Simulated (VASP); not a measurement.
## CaO: single point with r2SCAN

CaO:

```
Ca O
1.0
     0.00000    2.54156    2.70518
     2.54156    0.00000    2.70518
     2.54156    2.54156    0.00000
Ca O
1 1
Direct
  0.00000 0.00000 0.00000
  0.25000 0.25000 0.25000
```

This cell differs from its parent crystal: epitaxial xy strain -2.5%.

```yaml
Program: VASP 6.6.1
Task: single point
Functional: r2SCAN
Potentials_or_basis: VASP PAW PBE potentials, release 64 (Ca_sv, O_h)
Cutoff: 1480 eV
k_mesh: 8 × 8 × 8
Occupations: gaussian, width 0.01 eV
Spin: no spin polarisation
Dipole_correction: no
Further_INCAR_settings: ALGO = Normal; EDIFF = 1e-06; NBANDS = 15
```

```json
{
 "Pressure": "1.8 GPa",
 "Band gap on the k mesh": "3.72 eV (least direct gap 4.40 eV)"
}
```

Stress tensor (GPa, compression positive):
```
2.18 0.00 0.00
0.00 2.18 0.00
0.00 0.00 0.93
```

Levels at points of the mesh, in eV from the valence-band top:
| k point | band 6 | band 7 | band 8 | band 9 | band 10 | band 11 |
| --- | --- | --- | --- | --- | --- | --- |
| (0.00, 0.00, 0.00) | -0.74 | -0.68 | -0.68 | 3.72 | 8.38 | 8.88 |
| (0.50, 0.00, 0.00) | -1.07 | -0.51 | -0.36 | 6.57 | 8.45 | 8.57 |
| (0.50, 0.50, 0.00) | -1.53 | 0.00 | 0.00 | 5.17 | 7.07 | 9.76 |
| (0.50, 0.00, 0.50) | -1.50 | -0.12 | -0.08 | 5.38 | 7.18 | 9.78 |

Wall time 5.7 min on 1 thread of Intel(R) Xeon(R) Platinum 8488C (Sapphire Rapids) (shared host), peak memory 0.47 GiB.

Caveat: the cell differs from its parent crystal (epitaxial xy strain -2.5%); the structure was generated, so it needn't be the stable form of CaO; the PAW data sets were made with another functional, which shifts forces and pressure a little. A k mesh can miss the band edges.
